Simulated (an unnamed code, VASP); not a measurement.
# Ti4N3: VASP beside the unnamed code

The input INCAR:

```
SYSTEM = Ti4N3
  PREC = Accurate
  ENCUT = 520
  EDIFF = 1E-6
  ISMEAR = 1
  SIGMA = 0.1
  LREAL = .False.
  LASPH = .True.
  NELM = 120
  ALGO = Normal
  ISIF = 2
  LWAVE = .False.
  LCHARG = .False.
  LDIPOL = .True.
  IDIPOL = 3
  DIPOL = 0.5 0.5 0.289
  GGA = PE
  NBANDS = 40
  GGA_COMPAT = .False.
  NELMDL = -8
```

The input KPOINTS:

```
regular mesh
0
Gamma
  15 15 1
  0 0 0
```

POSCAR

```
Ti4N3
1.0
    3.0028735933      0.0000000291      0.0000000000
   -1.5014368219      2.6005648016      0.0000000000
    0.0000000000      0.0000000000     33.1413971454
Ti N
4 3
Direct
    0.0000000000      0.0000000000      0.1810424580
    0.6666666667      0.3333333333      0.2514357702
    0.3333333333      0.6666666667      0.3270611819
    0.0000000000      0.0000000000      0.3971938775
    0.3333333333      0.6666666667      0.2146012110
    0.0000000000      0.0000000000      0.2893622633
    0.6666666667      0.3333333333      0.3643670902
```

Input for the unnamed code:

```yaml
crystal:
  lattice:
    - [3.0028735933, 2.91e-08, 0.0]
    - [-1.5014368219, 2.6005648016, 0.0]
    - [0.0, 0.0, 33.1413971454]
  atoms:
    - { symbol: Ti, position: [0.0, 0.0, 0.181042458] }
    - { symbol: "N", position: [0.3333333333, 0.6666666667, 0.214601211] }
    - { symbol: Ti, position: [0.6666666667, 0.3333333333, 0.2514357702] }
    - { symbol: "N", position: [0.0, 0.0, 0.2893622633] }
    - { symbol: Ti, position: [0.3333333333, 0.6666666667, 0.3270611819] }
    - { symbol: "N", position: [0.6666666667, 0.3333333333, 0.3643670902] }
    - { symbol: Ti, position: [0.0, 0.0, 0.3971938775] }
basis:
  ecutwfc: 420
kpoints:
  mp_grid: { grid: [15, 15, 1] }
hamiltonian:
  xc: pbe
  pseudopotentials: { kind: paw, paw: { folder: soft_1 } }
scf:
  occupations: { method: methfessel_paxton, width: 0.1 }
  n_extra_bands: 8
  max_iter: 160
output:
  forces: true
  eigenvalues: true
  write_density: true
  write_potential: true
  elf: true
  volumetric_format: npy
efield:
  axis: 3
  dipole_correction: true
```

Alike in both runs: task single point; functional PBE; k mesh 15 × 15 × 1; occupations methfessel-paxton of order 1, width 0.1 eV; no spin polarisation.

```csv
,VASP,unnamed code
version,VASP 6.6.1,unnamed code
potentials or method,"VASP PAW PBE potentials, release 64 (Ti_sv, N), cutoff 520 eV","scalar-relativistic, plane waves, PAW"
valence electrons in the cell,63,63
```

The unnamed code gave:

* gap on the k mesh at the Fermi level (eV): none
* rms of the force components (eV/Å): 0.068

Q: Estimate VASP's values.

A: gap on the k mesh at the Fermi level (eV): none; rms of the force components (eV/Å): 0.074.

A gap of «none» marks a metal or a gap that the smearing closes. With one functional, cell and mesh, what is left measures potentials, basis and numerics. The unnamed code's warnings: xc potential rough in thin density.

How long it took:

- unnamed code: 13 s of wall time on 4 threads of an Intel Xeon Platinum 8259CL (Skylake/Cascade Lake), started by `dft run input.yaml --threads 4 --pin off --max-ram 10240MiB --backend cpu --events-out ev --progress --plain --runs-dir out`.

Each run was timed once on a host shared with other jobs, which can slow it. A time includes anything else that the run computed. The unnamed code was a development build. These times show the scale of the cost.
